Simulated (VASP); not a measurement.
Runs of VASP 6.6.1 on ScTe2. The structure is that of space group Fm-3m (No. 225), or close to it. The cells are those of the table. 

```tsv
cell	gap on the mesh (eV)	pressure (GPa)	largest force (eV/Å)
a = 5.039 Å, angles 60.0°, 3 atoms	none	0.1	0.25
a = 5.064, b = 5.064, c = 5.039 Å, angles 60.2, 60.2, 59.7°, 3 atoms	none	(b)	-
a = 5.115, b = 5.039 Å, angles 60.5, 59.0, 60.5°, 3 atoms	none	(a)	-
a = 5.015, b = 5.055, c = 5.076 Å, angles 60.1, 59.3, 59.7°, 3 atoms	none	0.2	0.24
```

Alike in all rows: task single point; level PBE; potentials or basis VASP PAW PBE potentials, release 64 (Sc_sv, Te); no spin polarisation; k mesh 8 × 8 × 8; cutoff (eV) 520; smearing gaussian 0.05 eV.

Question: Fill in the values left out.

Answer: (a) -1.5; (b) -0.5.

Caveats: spin-orbit coupling is left out, which moves the levels of the heavy elements.

A k mesh can miss the band edges, and the runs leave out spin-orbit coupling on Te.

A gap of «none» marks levels without a gap at the run's occupations.

Timing: 4 timed runs behind this (PBE single point; inputs of 3 atoms) took 50 s to 3.2 min of wall time each, on one MPI rank of Intel Xeon 6975P-C (Granite Rapids). Launch command: `mpirun -np 1 vasp_std > vasp.out`. The hosts were shared with other jobs, which can slow a run.
